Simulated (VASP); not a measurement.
BP: relaxation of cell and atoms with r2SCAN

The system is BP.

```
B P
1.0
     0.00000    2.27000    2.27000
     2.27000    0.00000    2.27000
     2.27000    2.27000    0.00000
B P
1 1
Direct
  0.00000 0.00000 0.00000
  0.25000 0.25000 0.25000
```

- Program: VASP 6.6.1
- Task: relaxation of cell and atoms
- Functional: r2SCAN
- Potentials or basis: VASP PAW PBE potentials, release 64 (B, P)
- Cutoff: 550 eV
- k mesh: 8 × 8 × 8
- Occupations: gaussian, width 0.01 eV
- Spin: no spin polarisation
- Dipole correction: no
- Further INCAR settings: ALGO = Normal; EDIFF = 1e-07; IBRION = 2; EDIFFG = -0.002; NSW = 80; ISIF = 3

```json
{
  "Relaxed volume": "11.64 Å³/atom",
  "Relaxed cell": "a = 3.205 Å, b = 3.205 Å, c = 3.205 Å, α = 60.00°, β = 60.00°, γ = 60.00°",
  "Space group after relaxing (to 0.1 Å)": "F-43m (No. 216)",
  "Energy gained by relaxing": "0.2 meV/atom",
  "Ionic steps": "3",
  "Pressure after relaxing": "0.0 GPa",
  "Band gap on the k mesh": "1.47 eV (least direct gap 3.65 eV)"
}
```

Step by step:
```tsv
step	energy change (eV)	largest force (eV/Å)	pressure (GPa)	volume (Å³)
1	0.0000	0.0000	-0.88	23.39
2	-0.0001	0.0000	0.70	23.18
3	-0.0003	0.0000	0.01	23.27
```

Final structure:
```yaml
crystal:
  lattice:
    - [0.00000, 2.26602, 2.26602]
    - [2.26602, 0.00000, 2.26602]
    - [2.26602, 2.26602, 0.00000]
  atoms:
    - { symbol: B, position: [0.00000, 0.00000, 0.00000] }
    - { symbol: P, position: [0.25000, 0.25000, 0.25000] }
```

Levels at points of the mesh, in eV from the valence-band top:
```
           k point  band 1  band 2  band 3  band 4  band 5  band 6  band 7  band 8
(0.00, 0.00, 0.00)  -16.30    0.00    0.00    0.00    3.65    3.65    3.65    8.07
(0.50, 0.00, 0.00)  -12.79   -9.53   -1.87   -1.87    4.16    5.03    5.03   10.93
(0.50, 0.50, 0.00)  -11.11   -9.15   -4.36   -4.36    1.53    1.91   13.10   13.10
```

Run time: 80 s on 1 thread of Intel Xeon 8481C, on a shared host, peak memory 0.16 GiB.

Caveat: the PAW data sets were made with another functional, which shifts forces and pressure a little. A k mesh can miss the band edges.
